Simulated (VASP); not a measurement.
A run of VASP 6.6.1:

The input INCAR:

```
SYSTEM = InGa2As3
PREC = Accurate ; ENCUT = 500
EDIFF = 1E-7 ; ISMEAR = 0
SIGMA = 0.1 ; LREAL = .FALSE.
LASPH = .TRUE. ; NELM = 120
ALGO = Normal ; ISIF = 3
LWAVE = .FALSE. ; LCHARG = .FALSE.
GGA = PE ; IBRION = 2
NSW = 80 ; EDIFFG = -0.01
GGA_COMPAT = .FALSE. ; NELMIN = 4
KPAR = 4
```

KPOINTS

```
regular mesh
0
G
  6 6 6
  0 0 0
```

The input POSCAR:

```
InGa2As3
1.0
    6.2239872442     -3.5939818356      0.0000000000
    6.2239872442      3.5939818356      0.0000000000
    0.0000000000      0.0000000000      6.8196428918
In Ga As
2 4 6
Direct
    0.3286512941      0.6713487059      0.9944080013
    0.6713487059      0.3286512941      0.4944080013
    0.0058546135      0.3327716203      0.9936805151
    0.6672283797      0.9941453865      0.9936805151
    0.9941453865      0.6672283797      0.4936805151
    0.3327716203      0.0058546135      0.4936805151
    0.0174248788      0.3341376669      0.3605418770
    0.6658623331      0.9825751212      0.3605418770
    0.9825751212      0.6658623331      0.8605418770
    0.3341376669      0.0174248788      0.8605418770
    0.3149128818      0.6850871182      0.3851482145
    0.6850871182      0.3149128818      0.8851482145
```

Potentials or basis: VASP PAW PBE potentials, release 64 (In_d, Ga_d, As).

Command:

```console
$ cat potpaw_PBE.64/In_d/POTCAR potpaw_PBE.64/Ga_d/POTCAR potpaw_PBE.64/As/POTCAR > POTCAR
$ mpirun -np 4 vasp_std > vasp.out
```

Hardware: 4 MPI ranks on AMD EPYC 9755 128-Core Processor, on a shared host.

How long does it take, and how much memory?

Run time: 18 min on 4 MPI ranks on AMD EPYC 9755 128-Core Processor (shared host), peak memory 0.89 GiB a rank. Counts: scf iterations 36, k points 52, ion steps 3.
